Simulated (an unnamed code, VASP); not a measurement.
One calculation of CO2, two programs

```
C O
1.0
     2.33432    0.00000    0.00000
     0.00000    2.33432    0.00000
     0.00000    0.00000   10.06520
C O
2 4
Cartesian
  0.0000 0.0000 0.0000
  1.1672 1.1672 5.0326
  0.0000 1.1672 0.8247
  0.0000 1.1672 5.8573
  1.1672 0.0000 4.2079
  1.1672 0.0000 9.2405
```

Alike in both runs: task relaxation of cell and atoms; functional PBE; k mesh 10 × 10 × 4; occupations gaussian, width 0.02 eV; no spin polarisation.

|  | VASP | unnamed code |
| --- | --- | --- |
| version | VASP 6.6.1 | unnamed code |
| potentials or method | VASP PAW PBE potentials, release 64 (C, O) | scalar-relativistic, plane waves, PAW |
| plane-wave cutoff (eV) | 600 | 420 |
| valence electrons in the cell | 32 | 32 |

VASP gave:

```
gap on the k mesh at the Fermi level, each at its own relaxed structure (eV)  : 3.88
relaxed volume (Å³/atom)                                                      : 8.61
relaxed length of the cell vector where the two differ most in proportion (Å) : 9.455
```

Q: Estimate the unnamed code's values.

A: gap on the k mesh at the Fermi level, each at its own relaxed structure (eV): 3.93; relaxed volume (Å³/atom): 9.54; relaxed length of the cell vector where the two differ most in proportion (Å): 10.511.

One of these differences is far larger than is usual between the two programs; its cause wasn't traced.

Time and hardware:

- unnamed code: 79 s of wall time on 1 thread of an Intel Xeon Platinum 8488C (Sapphire Rapids), started by `dft run input.yaml --threads 1 --pin off --max-ram 2560MiB --backend cpu --events-out ev --progress --plain --runs-dir out`.

Each time is that of a single run on a host shared with other jobs, which can slow it. The unnamed code's time covers its whole relaxation, of 19 steps. The unnamed code was a development build. These times show the scale of the cost.
